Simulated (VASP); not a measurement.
AcC: relaxation of shape and atoms at fixed volume with PBEsol

Crystal: AcC.

```
Ac C
1.0
     3.95223    0.00000    0.00000
     0.00000    3.95223    0.00000
     0.00000    0.00000    6.77104
Ac C
2 2
Direct
  0.00000 0.50000 0.00000
  0.50000 0.00000 0.50000
  0.00000 0.00000 0.25000
  0.00000 0.00000 0.75000
```

| Property | Result |
| --- | --- |
| Program | VASP 6.6.1 |
| Task | relaxation of shape and atoms at fixed volume |
| Functional | PBEsol |
| Potentials or basis | VASP PAW PBE potentials, release 64 (Ac, C) |
| Cutoff | 600 eV |
| k mesh | 8 × 8 × 6 |
| Occupations | gaussian, width 0.05 eV |
| Spin | no spin polarisation |
| Dipole correction | no |
| Further INCAR settings | ALGO = Normal; EDIFF = 1e-07; IBRION = 2; EDIFFG = -0.01; NSW = 60; ISIF = 4 |

```json
{"Energy gained by relaxing": "0.0 meV/atom", "Ionic steps": "3", "Pressure after relaxing": "0.0 GPa", "Band gap on the k mesh": "zero (bands 15 and 16 overlap by 0.87 eV)"}
```

The path:
```csv
step,energy change (eV),largest force (eV/Å),pressure (GPa),volume (Å³)
1,0.0000,0.0000,-0.03,105.76
2,-0.0001,0.0000,-0.01,105.76
3,-0.0002,0.0000,0.03,105.76
```

Final structure:
```xyz
4
Lattice="3.9577 0.0000 0.0000 0.0000 3.9577 0.0000 0.0000 0.0000 6.7524" Properties=species:S:1:pos:R:3 pbc="T T T"
Ac    0.0000    1.9788    0.0000
Ac    1.9788    0.0000    3.3762
C     0.0000    0.0000    1.6881
C     0.0000    0.0000    5.0643
```

Levels at points of the mesh, in eV from the Fermi level:
```csv
k point,band 12,band 13,band 14,band 15,band 16,band 17,band 18,band 19
"(0.00, 0.00, 0.00)",-1.51,-1.51,-1.33,0.05,0.25,0.40,0.40,2.72
"(0.50, 0.00, 0.00)",-1.19,-1.17,-0.74,-0.21,-0.18,0.26,2.78,3.09
"(0.50, 0.50, 0.00)",-2.73,-0.80,-0.06,0.27,0.27,0.87,3.01,3.01
"(0.00, 0.00, 0.50)",-1.80,-1.29,-1.29,-0.47,-0.47,0.12,0.12,2.79
"(0.50, 0.00, 0.50)",-2.16,-1.54,-0.12,0.30,0.47,0.47,3.00,3.59
"(0.50, 0.50, 0.50)",-1.64,-1.51,-1.51,0.25,0.25,1.21,1.21,3.62
```

Run time: 2.2 min on 1 thread of Intel(R) Xeon(R) 6975P-C (Granite Rapids), with other jobs on the host, peak memory 0.34 GiB.

Caveat: the PAW data sets were made with another functional, which shifts forces and pressure a little; spin-orbit coupling is left out, which moves the levels of the heavy elements.
